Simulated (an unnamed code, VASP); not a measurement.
Cd3S5: VASP beside the unnamed code

```
Cd S
1.0
     5.03803   -0.07953    0.03364
    -0.05062    6.96997    0.03258
     1.65422    3.42283    5.91395
Cd S
3 5
Direct
  0.48259 0.33731 0.00184
  0.44299 0.65196 0.34411
  0.51502 0.98980 0.66605
  0.15556 0.31199 0.36590
  0.77063 0.36240 0.29733
  0.81346 0.68358 0.62892
  0.19265 0.65450 0.71213
  0.62711 0.00847 0.98373
```

Change from the starting cell: the structure that the rattled cell fell into.

Alike in both runs: functional PBE; k mesh 6 × 6 × 6; occupations gaussian, width 0.02 eV; no spin polarisation.

The unnamed code relaxed the structure, and its values are those at the end. VASP's run is a single point on that final structure, the one shown.

|  | VASP | unnamed code |
| --- | --- | --- |
| version | VASP 6.6.1 | unnamed code |
| potentials or method | VASP PAW PBE potentials, release 64 (Cd, S) | scalar-relativistic, plane waves, PAW |
| plane-wave cutoff (eV) | 520 | 420 |
| valence electrons in the cell | 66 | 90 |

```csv
,VASP,unnamed code,unnamed code less VASP
gap on the k mesh at the Fermi level (eV),0.73,0.70,-0.027
least direct gap on the mesh (eV),1.06,1.03,-0.026
pressure (GPa),0.1,0.0,-0.11
rms of the force components (eV/Å),0.050,0.001,-0.0484
```

The functional is the same, so the differences come from potentials, cutoffs and numerics. VASP's potentials hold 66 valence electrons a cell and the unnamed code's 90, so a difference there can come from the potentials and not from the codes.

Cost of the runs:

|  | VASP | unnamed code |
| --- | --- | --- |
| wall time | not given | 5.7 min |
| run on | 1 core | 1 thread |
| processor | virtual AMD Turin | AMD EPYC 9R45 (Zen 5) |
| launch command | `mpirun -np 1 vasp_std > vasp.out` | `dft run input.yaml --threads 1 --pin off --max-ram 2560MiB --backend cpu --events-out ev --progress --plain --runs-dir out` |

Each time is that of a single run on a host shared with other jobs, which can slow it. The unnamed code's time covers its whole relaxation, of 8 steps. The unnamed code was a development build. These times show the scale of the cost.
